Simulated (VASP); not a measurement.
# GaBiSe3: single point with PBE

GaBiSe3:

```
Ga Bi Se
1.0
     5.67205    0.00000    0.00000
    -2.83603    4.91214    0.00000
     0.00000    0.00000    4.40747
Ga Bi Se
1 1 3
Direct
  0.33333 0.66667 0.00000
  0.00000 0.00000 0.00000
  0.50770 0.49230 0.50000
  0.50770 0.01539 0.50000
  0.98461 0.49230 0.50000
```

The cell was generated, and may not be a known phase.

```
Program             : VASP 6.6.1
Task                : single point
Functional          : PBE
Potentials or basis : VASP PAW PBE potentials, release 64 (Ga_d, Bi_d, Se)
Cutoff              : 500 eV
k mesh              : 2 × 2 × 3
Occupations         : gaussian, width 0.15 eV
Spin                : no spin polarisation
```

```
Pressure               : 0.0 GPa
Largest force          : 0.021 eV/Å
Band gap on the k mesh : zero (bands 23 and 24 overlap by 1.20 eV)
```

Forces in eV/Å, atoms in the order of the input:
```
Ga   0.000  0.000  0.000
Bi   0.000  0.000  0.000
Se  -0.018  0.010  0.000
Se   0.000 -0.021  0.000
Se   0.018  0.010  0.000
```

Levels at points of the mesh, in eV from the Fermi level:
```tsv
k point	band 19	band 20	band 21	band 22	band 23	band 24	band 25	band 26	band 27	band 28
(0.00, 0.00, 0.00)	-3.01	-1.70	-1.70	0.00	0.00	0.78	1.18	1.69	1.69	2.88
(0.50, 0.00, 0.00)	-3.35	-3.16	-2.70	-2.12	-1.78	-0.04	-0.03	0.10	2.02	2.48
```

Wall time 20 s on 1 thread of Intel(R) Xeon(R) Processor (Emerald Rapids), on a shared host, peak memory 0.23 GiB.

Caveat: the k points lie up to 0.64 Å⁻¹ apart, too coarse for converged energies and pressures of a metal; spin-orbit coupling is left out, which moves the levels of the heavy elements.
